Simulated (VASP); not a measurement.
Input of a VASP 6.6.1 run:

Contents of INCAR:

```
SYSTEM = NaI
PREC = Accurate
ENCUT = 500
EDIFF = 1E-6
ISMEAR = 0
SIGMA = 0.1
LREAL = Auto
LASPH = .TRUE.
NELM = 120
ALGO = Normal
ISIF = 2
LWAVE = .FALSE.
LCHARG = .FALSE.
GGA = PE
NBANDS = 70
ISYM = -1
GGA_COMPAT = .FALSE.
```

Contents of KPOINTS:

```
explicit points
4
Reciprocal
  0.25000000   0.25000000   0.25000000 2
  0.25000000   0.25000000   0.75000000 2
  0.25000000   0.75000000   0.25000000 2
  0.25000000   0.75000000   0.75000000 2
```

POSCAR

```
NaI
1.0
   -6.4728000000     -6.4728000000      0.0000000000
    0.0000000000     -6.4728000000      6.4728000000
   -6.4728000000      0.0000000000      6.4728000000
Na I
8 8
Direct
    0.5000000000      0.0000000000      0.0000000000
    0.0000000000      0.0000000000      0.0000000000
    0.5000000000      0.5000000000      0.0000000000
    0.0000000000      0.5000000000      0.0000000000
    0.5000000000      0.0000000000      0.5000000000
    0.0000000000      0.0000000000      0.5000000000
    0.5000000000      0.5000000000      0.5000000000
    0.0000000000      0.5000000000      0.5000000000
    0.7500000000      0.2500000000      0.2500000000
    0.2500000000      0.2500000000      0.2500000000
    0.7500000000      0.7500000000      0.2500000000
    0.2500000000      0.7500000000      0.2500000000
    0.7500000000      0.2500000000      0.7500000000
    0.2500000000      0.2500000000      0.7500000000
    0.7500000000      0.7500000000      0.7500000000
    0.2500000000      0.7500000000      0.7500000000
```

Potentials or basis: VASP PAW PBE potentials, release 64 (Na_pv, I).

Run with:

```console
$ cat potpaw_PBE.64/Na_pv/POTCAR potpaw_PBE.64/I/POTCAR > POTCAR
$ mpirun -np 1 vasp_std > vasp.out
```

(1) What does it give for the band gap on the k mesh?

(2) Predict the pressure.

Results:

(1) 4.20 eV.

(2) 0.5 GPa.

Caveat: spin-orbit coupling is left out, which moves the levels of the heavy elements; a shifted mesh leaves out Γ, where band edges can lie.

Cost: the PBE single point behind this (16 atoms in its input) took 4.6 min (wall time) on one MPI rank of Intel Xeon Platinum 8259CL (Skylake/Cascade Lake). The host was shared with other jobs.
